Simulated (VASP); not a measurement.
A run of VASP 6.6.1 is set up as follows.

Contents of INCAR:

```
ALGO = Normal
EDIFF = 1E-7
EDIFFG = -0.005
ENCUT = 600
GGA = PE
GGA_COMPAT = F
IBRION = 2
ISIF = 3
ISMEAR = -1
LASPH = T
LCHARG = F
LREAL = F
LWAVE = F
NELM = 120
NELMIN = 4
NSW = 60
PREC = Accurate
PSTRESS = 2200.0
SIGMA = 0.08
```

KPOINTS

```
k-points
0
Gamma
  22 22 22
```

File POSCAR:

```
F
1.0
    0.0000000000      1.3622093047      1.3622093047
    1.3622093047      0.0000000000      1.3622093047
    1.3622093047      1.3622093047      0.0000000000
F
1
Direct
    0.0000000000      0.0000000000      0.0000000000
```

Potentials or basis: VASP PAW PBE potentials, release 64 (F).

Launch:

```sh
$ cat potpaw_PBE.64/F/POTCAR > POTCAR
$ mpirun -np 1 vasp_std > vasp.out
```

(1) What does it give for the relaxed volume?

(2) Predict the space group after relaxing (to 0.1 Å).

(3) Estimate the band gap on the k mesh.

(4) What does it give for the relaxed cell?

Results:

(1) 5.04 Å³/atom.

(2) Fm-3m (No. 225).

(3) zero (an odd number of electrons rules out a gap without spin polarisation).

(4) a = 1.924 Å, b = 1.924 Å, c = 1.924 Å, α = 60.00°, β = 60.00°, γ = 60.00°.

Caveat: the cell is relaxed towards a set pressure, so the run minimises the enthalpy, not the energy; an odd number of electrons without spin polarisation forces a metal; a magnetic or distorted state may lie lower.

Cost: the PBE cell relaxation behind this took 8.2 s of wall time on one MPI rank of Intel Xeon 8481C. The host was shared with other jobs, which can slow a run.
